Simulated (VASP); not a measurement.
**Hf6AlO16 (a cell with a defect): single point with r2SCANh**

The system is Hf6AlO16 (a cell with a defect).

```xyz
23
Lattice="-0.8929 5.2125 5.2776 4.2687 0.0000 5.2726 5.1616 5.2125 -0.0050" Properties=species:S:1:pos:R:3 pbc="T T T"
Hf    0.8011    2.5527    3.8521
Hf    5.0466    7.4842    9.0661
Hf    8.0699    5.0818    4.2447
Hf    3.3792    3.0029    1.7435
Hf    7.5685    8.0113    6.9000
Hf    0.3367    5.4933    6.4783
Al    4.9218    4.9699    5.5508
O     6.4586    4.0573    5.2218
O     1.0715    3.8209    5.4374
O     2.3239    1.2665    2.8268
O     6.5411    6.7053    8.0128
O     7.3217    6.7391    5.3061
O     1.6446    6.8346    5.6155
O     1.7180    3.7949    2.5457
O     6.0647    9.2720    7.9378
O    -0.0246    1.8343    1.7598
O     4.1696    6.8811    7.0501
O     4.5204    4.5090    1.0434
O     3.5295    4.4418    6.3652
O     4.2583    3.3701    3.6270
O     8.3147    8.6425    8.9913
O     4.9190    6.1038    4.2962
O     3.8770    5.9378    9.6925
```

* Program: VASP 6.6.1
* Task: single point
* Functional: r2SCANh
* Potentials or basis: VASP PAW PBE potentials, release 64 (Hf_pv, Al, O)
* Cutoff: 580 eV
* k mesh: 1 × 1 × 1
* Occupations: fermi-dirac, width 0.01 eV
* Spin: collinear spin
* Starting moments: [0.0, -0.01, 0.0, -0.01, 0.0, 0.0, 0.0, 0.0, 0.0, 0.01, 0.1, 0.0, 0.01, 0.01, 0.0, 0.06, 0.66, 0.04, 0.13, 0.05, 0.01, 0.01, 0.01] μB
* Fixed moment: 1 μB
* Dipole correction: no
* Grid for exact exchange (PRECFOCK): Fast
* Charge: -4
* Further INCAR settings: ALGO = Normal; EDIFF = 1e-06; NBANDS = 100; NELECT = 163.0
* Share of exact exchange: 0.1

```yaml
Largest_force: 1.292 eV/Å
Net_moment: 1.00 μB per cell
Site_moments: Hf -0.00, -0.02, -0.03, -0.01 (each value once); Al -0.00; O +0.00, +0.01, +0.09, -0.00, +0.05, +0.54, +0.03, +0.13, +0.04 (each value once) μB
Valence_electrons_inside_the_program's_atomic_spheres: Hf 8.57, 8.61, 8.55, 8.54, 8.59, 8.53; Al 0.82; O 5.18, 5.16, 5.12, 5.17, 5.13, 5.14, 4.96, 5.11, 5.19 (each value once)
```

Forces in eV/Å, atoms in the order of the input:
```
Hf  -0.163  0.025 -0.226
Hf   0.303 -0.077  0.510
Hf   0.073  0.020  0.131
Hf  -1.001  0.753  0.317
Hf   0.308 -0.250  0.061
Hf  -0.263  0.191 -0.018
Al  -0.060 -0.278 -0.343
O    0.034  0.037 -0.118
O   -0.059 -0.164  0.143
O    0.067 -0.098 -0.009
O   -0.464  0.636 -0.023
O   -0.035  0.075 -0.114
O   -0.145  0.166  0.078
O    0.434 -0.522 -0.016
O    0.078  0.046 -0.023
O    0.044 -0.109  0.055
O    0.052 -0.139 -0.064
O   -0.041 -0.429 -0.080
O    0.163  0.086  0.001
O    0.362 -0.499 -0.483
O    0.004  0.192 -0.117
O    0.336  0.159  0.377
O   -0.027  0.179 -0.039
```

Run time: 17 min on 1 thread of AMD EPYC 7R43 64-Core Processor (Zen 3), with other jobs on the host, peak memory 0.67 GiB.

Caveat: the k points lie up to 1.11 Å⁻¹ apart; the cell carries a net charge on a neutralising background, which shifts energy and pressure; the PAW data sets were made with another functional, which shifts forces and pressure a little; the total moment is fixed, so each spin has its own Fermi level.
